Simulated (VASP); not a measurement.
MoS2, 3 atoms in the cell. It takes space group R-3m (No. 166, trigonal). Conventional cell: a = 3.171 Å, b = 3.171 Å, c = 18.345 Å, α = 90.00°, β = 90.00°, γ = 120.00°. Mo (site symmetry -3m) has 6 S at 2.39 Å and 6 Mo at 3.17 Å within 3.2 Å. Within 3.2 Å of S (site symmetry 3m) lie 3 Mo at 2.39 Å and 6 S at 3.17 Å. 

| Property | Result |
| --- | --- |
| Program | VASP 6.6.1 |
| Task | single point |
| Functional | LDA |
| Potentials or basis | VASP PAW LDA potentials, release 64 (Mo_sv, S) |
| Cutoff | 520 eV |
| k mesh | 11 × 11 × 11 |
| Occupations | fermi-dirac, width 0.1 eV |
| Spin | no spin polarisation |
| Dipole correction | no |
| Further INCAR settings | ALGO = Normal; EDIFF = 1e-06; NBANDS = 20 |

Potentials or basis: VASP PAW LDA potentials, release 64 (Mo_sv, S).

Launch:

```console
$ cat potpaw_LDA.64/Mo_sv/POTCAR potpaw_LDA.64/S/POTCAR > POTCAR
$ mpirun -np 1 vasp_std > vasp.out
```

Hardware: 1 thread of AMD EPYC 7R43 64-Core Processor (Zen 3) (shared host).

Task: How long does it take, and how much memory?

Result: It took 6.3 min on 1 thread of AMD EPYC 7R43 64-Core Processor (Zen 3), on a shared host, peak memory 0.3 GiB. Counts: scf iterations 14, k points 146.
